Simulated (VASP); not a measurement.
# Hg3GeO (Pm-3m) in VASP: a series of runs

Hg3GeO is run at these levels: PBE; tasks: single point, relaxation of cell and atoms.

Everything below comes from runs of VASP 6.6.1. Logs are shortened: lines on timing, memory, paths and dates and some standing lists are left out, and cuts for length are marked.

## 1. The cell of the first run

Symmetry: Pm-3m, No. 221, cubic system. The conventional cell has a = 4.837 Å, b = 4.837 Å, c = 4.837 Å, α = 90.00°, β = 90.00°, γ = 90.00°. Ge (site symmetry m-3m) has 12 Hg at 3.42 Å and 8 O at 4.19 Å within 4.5 Å. Hg (site symmetry 4/mmm) has 2 O at 2.42 Å within 3.2 Å. O (site symmetry m-3m) has 6 Hg at 2.42 Å within 3.2 Å.

The cell was generated, and may not be a known phase.

## 2. Single point, PBE

INCAR reads:

```
SYSTEM = Hg3GeO
PREC = Accurate
ENCUT = 600
EDIFF = 1E-6
ISMEAR = 0
SIGMA = 0.15
LREAL = .FALSE.
LASPH = .TRUE.
NELM = 120
ALGO = Normal
ISIF = 2
LWAVE = .FALSE.
LCHARG = .FALSE.
GGA = PE
NBANDS = 36
GGA_COMPAT = .FALSE.
```

KPOINTS reads:

```
regular mesh
0
G
  3 3 3
  0 0 0
```

POSCAR reads:

```
Hg3GeO
1.0
    4.8368942408      0.0000000000      0.0000000000
    0.0000000000      4.8368942408      0.0000000000
    0.0000000000      0.0000000000      4.8368942408
Ge Hg O
1 3 1
Direct
    0.0000000000      0.0000000000      0.0000000000
    0.5000000000      0.5000000000      0.0000000000
    0.0000000000      0.5000000000      0.5000000000
    0.5000000000      0.0000000000      0.5000000000
    0.5000000000      0.5000000000      0.5000000000
```

Potentials or basis: VASP PAW PBE potentials, release 64 (Ge_d, Hg, O).

The run is started by

```console
> cat potpaw_PBE.64/Ge_d/POTCAR potpaw_PBE.64/Hg/POTCAR potpaw_PBE.64/O/POTCAR > POTCAR
> mpirun -np 1 vasp_std > vasp.out
```

OUTCAR:

```text
SYSTEM = Hg3GeO
   PREC = Accurate
   ENCUT = 600
   EDIFF = 1E-6
   ISMEAR = 0
   LREAL = .FALSE.
   LASPH = .TRUE.
   NELM = 120
   ISIF = 2
   GGA = PE

 ion  position               nearest neighbor table
   1  0.000  0.000  0.000-
   2  0.500  0.500  0.000-   5 2.42   5 2.42   3 3.42   3 3.42   4 3.42   4 3.42   4 3.42   4 3.42
                             3 3.42   3 3.42
   3  0.000  0.500  0.500-   5 2.42   5 2.42   2 3.42   2 3.42   4 3.42   2 3.42   4 3.42   4 3.42
                             2 3.42   4 3.42
   4  0.500  0.000  0.500-   5 2.42   5 2.42   2 3.42   2 3.42   2 3.42   3 3.42   3 3.42   2 3.42
                             3 3.42   3 3.42
   5  0.500  0.500  0.500-   2 2.42   3 2.42   4 2.42   2 2.42   4 2.42   3 2.42

  LATTYP: Found a simple cubic cell.
 ALAT       =     4.8368942408

  Lattice vectors:

 A1 = (   4.8368942408,   0.0000000000,   0.0000000000)
 A2 = (   0.0000000000,   4.8368942408,   0.0000000000)
 A3 = (   0.0000000000,   0.0000000000,   4.8368942408)

Analysis of symmetry for initial positions (statically):
=====================================================================
 Subroutine PRICEL returns:
 Original cell was already a primitive cell.

 Routine SETGRP: Setting up the symmetry group for a
 simple cubic supercell.

 Subroutine GETGRP returns: Found 48 space group operations
 (whereof 48 operations were pure point group operations)
 out of a pool of 48 trial point group operations.

The static configuration has the point symmetry O_h .

Analysis of symmetry for dynamics (positions and initial velocities):
=====================================================================
 Subroutine PRICEL returns:
 Original cell was already a primitive cell.

 Routine SETGRP: Setting up the symmetry group for a
 simple cubic supercell.

 Subroutine GETGRP returns: Found 48 space group operations
 (whereof 48 operations were pure point group operations)
 out of a pool of 48 trial point group operations.

The dynamic configuration has the point symmetry O_h .

 Subroutine INISYM returns: Found 48 space group operations
 (whereof 48 operations are pure point group operations),
 and found     1 'primitive' translations

----------------------------------------------------------------------------------------

                                     Primitive cell

  volume of cell :     113.1618

  direct lattice vectors                    reciprocal lattice vectors
     4.836894241  0.000000000  0.000000000     0.206744235  0.000000000  0.000000000
     0.000000000  4.836894241  0.000000000     0.000000000  0.206744235  0.000000000
     0.000000000  0.000000000  4.836894241     0.000000000  0.000000000  0.206744235

  length of vectors
     4.836894241  4.836894241  4.836894241     0.206744235  0.206744235  0.206744235

  position of ions in fractional coordinates (direct lattice)
     0.000000000  0.000000000  0.000000000
     0.500000000  0.500000000  0.000000000
     0.000000000  0.500000000  0.500000000
     0.500000000  0.000000000  0.500000000
     0.500000000  0.500000000  0.500000000

  ion indices of the primitive-cell ions
   primitive index   ion index
                 1           1
                 2           2
                 3           3
                 4           4
                 5           5

----------------------------------------------------------------------------------------

 KPOINTS: regular mesh

Automatic generation of k-mesh.
 Grid dimensions read from file:
 generate k-points for:    3    3    3

 Generating k-lattice:

  Cartesian coordinates                     Fractional coordinates (reciprocal lattice)
     0.068914745  0.000000000  0.000000000     0.333333333  0.000000000  0.000000000
     0.000000000  0.068914745  0.000000000     0.000000000  0.333333333  0.000000000
     0.000000000  0.000000000  0.068914745     0.000000000  0.000000000  0.333333333

  Length of vectors
     0.068914745  0.068914745  0.068914745

  Shift w.r.t. Gamma in fractional coordinates (k-lattice)
     0.000000000  0.000000000  0.000000000

 Subroutine IBZKPT returns following result:
 ===========================================

 Found      4 irreducible k-points:

 Following reciprocal coordinates:
            Coordinates               Weight
  0.000000  0.000000  0.000000      1.000000
  0.333333  0.000000  0.000000      6.000000
  0.333333  0.333333  0.000000     12.000000
  0.333333  0.333333  0.333333      8.000000
   k-points           NKPTS =      4   k-points in BZ     NKDIM =      4   number of bands    NBANDS=     36
   number of dos      NEDOS =    301   number of ions     NIONS =      5
   total plane-waves  NPLWV =  64000
   dimension x,y,z NGX =    40 NGY =   40 NGZ =   40
   dimension x,y,z NGXF=    80 NGYF=   80 NGZF=   80
   ions per type =               1   3   1
   NGX,Y,Z   is equivalent  to a cutoff of  13.75, 13.75, 13.75 a.u.
   NGXF,Y,Z  is equivalent  to a cutoff of  27.50, 27.50, 27.50 a.u.
 SYSTEM =  Hg3GeO
   PREC   = accura    normal or accurate (medium, high low for compatibility)
   ISTART =      0    job   : 0-new  1-cont  2-samecut
   ICHARG =      2    charge: 1-file 2-atom 10-const
   ISPIN  =      1    spin polarized calculation?
   LNONCOLLINEAR =      F non collinear calculations
   LSORBIT =      F    spin-orbit coupling
   LASPH  =      T    aspherical Exc in radial PAW
   ENCUT  =  600.0 eV  44.10 Ry    6.64 a.u.   9.66  9.66  9.66*2*pi/ulx,y,z
   NELM   =    120;   NELMIN=  2; NELMDL= -5     # of ELM steps
   EDIFF  = 0.1E-05   stopping-criterion for ELM
   LREAL  =      F    real-space projection
   EDIFFG = 0.1E-04   stopping-criterion for IOM
   NSW    =      0    number of steps for IOM
   IBRION =     -1    ionic relax: 0-MD 1-quasi-New 2-CG
   NFREE  =      0    steps in history (QN), initial steepest desc. (CG)
   ISIF   =      2    stress and relaxation
   ISYM   =      2    0-nonsym 1-usesym 2-fastsym
   POTIM  = 0.5000    time-step for ionic-motion
   TEBEG  =    0.0;   TEEND  =   0.0 temperature during run
   PSTRESS=    0.0 pullay stress
   NELECT =      56.0000    total number of electrons
   NUPDOWN=      -1.0000    fix difference up-down
   EMIN   =  10.00;   EMAX   =-10.00  energy-range for DOS
   EFERMI =   0.00;   METHOD = LEGACY
   ISMEAR =     0;   SIGMA  =   0.15  broadening in eV -4-tet -1-fermi 0-gaus
   EFERMI_NEDOS =   21; number of points for ismear=-14 and -15
   IALGO  =     38    algorithm
   IMIX   =      4    mixing-type and parameters
     AMIX     =   0.40;   BMIX     =  1.00
     AMIX_MAG =   1.60;   BMIX_MAG =  1.00
  volume/ion in A,a.u.               =      22.63       152.73
  Fermi-wavevector in a.u.,A,eV,Ry     =   1.294904  2.447014 22.813928  1.676776
  Thomas-Fermi vector in A             =   2.426457
   LORBIT       =      0    0 simple, 1 ext, 2 COOP (PROOUT), +10 PAW based schemes
   GGA     = PE    functional components
   LHFCALC =     F    Hartree Fock is set to
   AEXX    =    0.0000 exact exchange contribution
   IVDW    =     0    specifies the selected vdW correction
   LEPSILON=     F    determine dielectric tensor
   LRPA    =     F    only Hartree local field effects (RPA)
 non-spin polarized calculation
 Gauss-broadening in eV      SIGMA  =   0.15
  energy-cutoff  :      600.00
  volume of cell :      113.16
 maximum number of plane-waves:      3791
 NGX is ok and might be reduce to    40
   NGX = 19   NGY = 19   NGZ = 19

 number of electron      56.0000022 magnetization

 Free energy of the ion-electron system (eV)
  ---------------------------------------------------
  ext. energy  EPLUGINS =         0.00000000
  ---------------------------------------------------
  free energy    TOTEN  =        -7.70580071 eV

  energy without entropy =       -7.64706372  energy(sigma->0) =       -7.67643221

 E-fermi :   2.5053     XC(G=0): -10.2082

 val. band max:        2.3872417960   @ k =   0.3333   0.3333   0.0000
 cond. band min:       2.5405549498   @ k =   0.3333   0.0000   0.0000
 fundamental gap:      0.1533131537
 Fermi energy:         2.5052637659

 k-point     1 :       0.0000    0.0000    0.0000
  band No.  band energies     occupation
      1     -22.5538      2.00000
      2     -22.5538      2.00000
      3     -22.5538      2.00000
      4     -22.5533      2.00000
      5     -22.5533      2.00000
      6     -15.8689      2.00000
      7      -6.5848      2.00000
      8      -4.5328      2.00000
      9      -4.5328      2.00000
     10      -4.5328      2.00000
     11      -4.3617      2.00000
     12      -4.3617      2.00000
     13      -3.8296      2.00000
     14      -3.8296      2.00000
     15      -3.8296      2.00000
     16      -3.5686      2.00000
     17      -3.5686      2.00000
     18      -3.3862      2.00000
     19      -3.2122      2.00000
     20      -3.2122      2.00000
     21      -3.2122      2.00000
     22      -3.0676      2.00000
     23      -1.7720      2.00000
     24      -1.7720      2.00000
     25      -1.7720      2.00000
     26      -0.7366      2.00000
     27       1.7586      2.00000
     28       1.7586      2.00000
     29       2.0312      1.99999
     30       2.0312      1.99999
     31       2.0312      1.99999
     32       8.6268      0.00000
     33       8.6268      0.00000
     34       8.6268      0.00000
     35       8.8227      0.00000
     36       8.8227      0.00000

 k-point     2 :       0.3333    0.0000    0.0000
  band No.  band energies     occupation
      1     -22.5538      2.00000
      2     -22.5538      2.00000
      3     -22.5538      2.00000
      4     -22.5533      2.00000
      5     -22.5530      2.00000
      6     -15.7914      2.00000
      7      -6.1756      2.00000
      8      -4.5609      2.00000
      9      -4.4723      2.00000
     10      -4.3804      2.00000
     11      -4.3748      2.00000
     12      -4.3748      2.00000
     13      -4.1293      2.00000
     14      -3.9630      2.00000
     15      -3.9630      2.00000
     16      -3.8951      2.00000
     17      -3.6562      2.00000
     18      -3.6562      2.00000
     19      -3.5857      2.00000
     20      -3.5797      2.00000
     21      -3.5357      2.00000
     22      -3.2119      2.00000
     23      -1.7797      2.00000
     24      -1.6311      2.00000
     25      -1.2681      2.00000
     26      -1.2681      2.00000
     27       1.9274      2.00000
     28       2.5406      0.73934
     29       2.5406      0.73934
     30       2.7106      0.05288
     31       4.9342      0.00000
     32       6.3994      0.00000
     33       6.7143      0.00000
     34       6.7143      0.00000
     35       8.1395      0.00000
     36       9.0349      0.00000

 k-point     3 :       0.3333    0.3333    0.0000
  band No.  band energies     occupation
      1     -22.5539      2.00000
      2     -22.5538      2.00000
      3     -22.5538      2.00000
      4     -22.5531      2.00000
      5     -22.5527      2.00000
      6     -15.7136      2.00000
      7      -5.8920      2.00000
      8      -4.8816      2.00000
      9      -4.8386      2.00000
     10      -4.5094      2.00000
     11      -4.1958      2.00000
     12      -4.1569      2.00000
     13      -4.1569      2.00000
     14      -4.1405      2.00000
     15      -4.1066      2.00000
     16      -3.8841      2.00000
     17      -3.7840      2.00000
     18      -3.7353      2.00000
     19      -3.6159      2.00000
     20      -3.6064      2.00000
     21      -3.5138      2.00000
     22      -3.4625      2.00000
     23      -2.0835      2.00000
     24      -2.0548      2.00000
     25      -0.9262      2.00000
     26      -0.3963      2.00000
     27       1.7070      2.00000
     28       2.3872      1.73417
     29       3.0950      0.00000
     30       3.5614      0.00000
     31       4.8100      0.00000
     32       5.8172      0.00000
     33       6.8884      0.00000
     34       7.0228      0.00000
     35       7.5430      0.00000
     36       9.2130      0.00000

 k-point     4 :       0.3333    0.3333    0.3333
  band No.  band energies     occupation
      1     -22.5539      2.00000
      2     -22.5539      2.00000
      3     -22.5539      2.00000
      4     -22.5528      2.00000
      5     -22.5528      2.00000
      6     -15.6353      2.00000
      7      -5.8857      2.00000
      8      -5.1292      2.00000
      9      -5.0806      2.00000
     10      -5.0806      2.00000
     11      -4.1840      2.00000
     12      -4.1840      2.00000
     13      -4.1090      2.00000
     14      -3.9583      2.00000
     15      -3.8380      2.00000
     16      -3.8380      2.00000
     17      -3.8150      2.00000
     18      -3.8150      2.00000
     19      -3.5930      2.00000
     20      -3.5930      2.00000
     21      -3.5664      2.00000
     22      -3.3184      2.00000
     23      -1.9750      2.00000
     24      -1.4992      2.00000
     25      -1.4992      2.00000
     26       1.1225      2.00000
     27       1.1225      2.00000
     28       1.3804      2.00000
     29       2.9262      0.00007
     30       3.2228      0.00000
     31       3.2228      0.00000
     32       6.8080      0.00000
     33       7.9444      0.00000
     34       7.9708      0.00000
     35       7.9708      0.00000
     36      10.4881      0.00000

------------------------ aborting loop because EDIFF is reached ----------------------------------------

  FORCE on cell =-STRESS in cart. coord.  units (eV):
  Direction    XX          YY          ZZ          XY          YZ          ZX
  --------------------------------------------------------------------------------------
  -------------------------------------------------------------------------------------
  Total        0.2935726      0.2935726      0.2935726     -0.0000000      0.0000000      0.0000000
  in kB        4.1564860      4.1564860      4.1564860     -0.0000000      0.0000000      0.0000000
  external PRESSURE =       4.1564860 kB  Pullay stress =       0.0000000 kB

 VOLUME and BASIS-vectors are now :
 -----------------------------------------------------------------------------
  energy-cutoff  :      600.00
  volume of cell :      113.16
      direct lattice vectors                 reciprocal lattice vectors
     4.836894241  0.000000000  0.000000000     0.206744235  0.000000000  0.000000000
     0.000000000  4.836894241  0.000000000     0.000000000  0.206744235  0.000000000
     0.000000000  0.000000000  4.836894241     0.000000000  0.000000000  0.206744235

 POSITION                                       TOTAL-FORCE (eV/Angst)
 -----------------------------------------------------------------------------------
      0.00000      0.00000      0.00000         0.000000      0.000000      0.000000
      2.41845      2.41845      0.00000         0.000000      0.000000      0.000000
      0.00000      2.41845      2.41845         0.000000      0.000000      0.000000
      2.41845      0.00000      2.41845         0.000000      0.000000      0.000000
      2.41845      2.41845      2.41845         0.000000      0.000000      0.000000
 -----------------------------------------------------------------------------------
    total drift:                               -0.000000     -0.000000     -0.000000

  FREE ENERGIE OF THE ION-ELECTRON SYSTEM (eV)
  ---------------------------------------------------
  free  energy   TOTEN  =        -7.7058007054 eV

  energy  without entropy=       -7.6470637177  energy(sigma->0) =       -7.67643221
```

Wall time 52 s (1 thread of Intel Xeon (Emerald Rapids), shared host); peak memory 0.25 GiB.

What came out:

* Free energy: -7.7058 eV
* Pressure: 0.4 GPa
* Band gap on the k mesh: zero (bands 28 and 29 overlap by 0.51 eV)

Caveat: the k points lie up to 0.43 Å⁻¹ apart, too coarse for converged energies and pressures of a metal; spin-orbit coupling is left out, which moves the levels of the heavy elements.

(Continued in part 2 of 2.)

The gap in the log of VASP goes by the Fermi energy; the results here count the filled bands.